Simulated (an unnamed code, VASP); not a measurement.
# Au in VASP and in the unnamed code

Contents of POSCAR:

```
Au
1.0
    2.8999984104      0.0000000000      0.0000000000
   -1.4499992052      2.5114722944      0.0000000000
    0.0000000000      0.0000000000      4.8800000000
Au
2
Direct
    0.2564122517      0.6103565268      0.7500000000
    0.6666666667      0.3333333333      0.2500000000
```

The input INCAR.step1:

```
PREC = Accurate
ENCUT = 550
ISMEAR = 0
SIGMA = 0.15
LREAL = F
LASPH = T
NELM = 120
NBANDS = 18
GGA = PE
ALGO = Normal
EDIFF = 1E-5
LWAVE = T
LCHARG = F
GGA_COMPAT = F
```

File INCAR.step2:

```
PREC = Accurate
ENCUT = 550
EDIFF = 1E-6
ISMEAR = 0
SIGMA = 0.15
LREAL = F
LASPH = T
NELM = 120
ALGO = Normal
ISIF = 2
LWAVE = F
LCHARG = T
METAGGA = R2SCAN
LMIXTAU = T
LELF = T
LVHAR = T
NBANDS = 18
ISTART = 1
GGA_COMPAT = F
```

The input KPOINTS:

```
regular mesh
0
Gamma
  18 18 10
```

Input for the unnamed code:

```yaml
crystal:
  lattice:
    - [2.8999984104, 0.0, 0.0]
    - [-1.4499992052, 2.5114722944, 0.0]
    - [0.0, 0.0, 4.88]
  atoms:
    - { symbol: Au, position: [0.2564122517, 0.6103565268, 0.75] }
    - { symbol: Au, position: [0.6666666667, 0.3333333333, 0.25] }
basis:
  ecutwfc: 500
kpoints:
  mp_grid: { grid: [18, 18, 10] }
hamiltonian:
  xc: r2scan
scf:
  occupations: { method: gaussian, width: 0.15 }
output:
  forces: true
  stress: true
  eigenvalues: true
  write_density: true
  write_potential: true
  elf: true
  volumetric_format: npy
```

Alike in both runs: task single point; functional r2SCAN; k mesh 18 × 18 × 10; occupations gaussian, width 0.15 eV; no spin polarisation.

```csv
,VASP,unnamed code
version,VASP 6.6.1,unnamed code
potentials or method,"VASP PAW PBE potentials, release 64 (Au)","scalar-relativistic, plane waves, PAW"
plane-wave cutoff (eV),550,500
valence electrons in the cell,22,38
```

The unnamed code gave:

* gap on the k mesh at the Fermi level (eV): none
* pressure (GPa): -1.2
* traceless stress, the component that is largest in VASP (GPa): 0.63
* rms of the force components (eV/Å): 0.068

Task: What did VASP give for the same quantities?

Result: gap on the k mesh at the Fermi level (eV): none; pressure (GPa): -0.9; traceless stress, the component that is largest in VASP (GPa): 0.61; rms of the force components (eV/Å): 0.070.

VASP's potentials were made for PBE, not for r2SCAN. Atom by atom the forces differ by 0.002 eV/Å (rms over components). A gap of «none» marks a metal or a gap that the smearing closes. The functional is the same, so the differences come from potentials, cutoffs and numerics. VASP's potentials hold 22 valence electrons a cell and the unnamed code's 38, so a difference there can come from the potentials and not from the codes.

Neither program's run includes spin-orbit coupling.

Cost of the runs:

- unnamed code: 38 s of wall time on 1 thread of an AMD EPYC 9R45 (Zen 5), started by `dft run input.yaml --threads 1 --pin off --max-ram 2560MiB --backend cpu --events-out ev --progress --plain --runs-dir out`.

Each run was timed once on a host shared with other jobs, which can slow it. A run may also have computed things that aren't shown. The unnamed code was a development build.
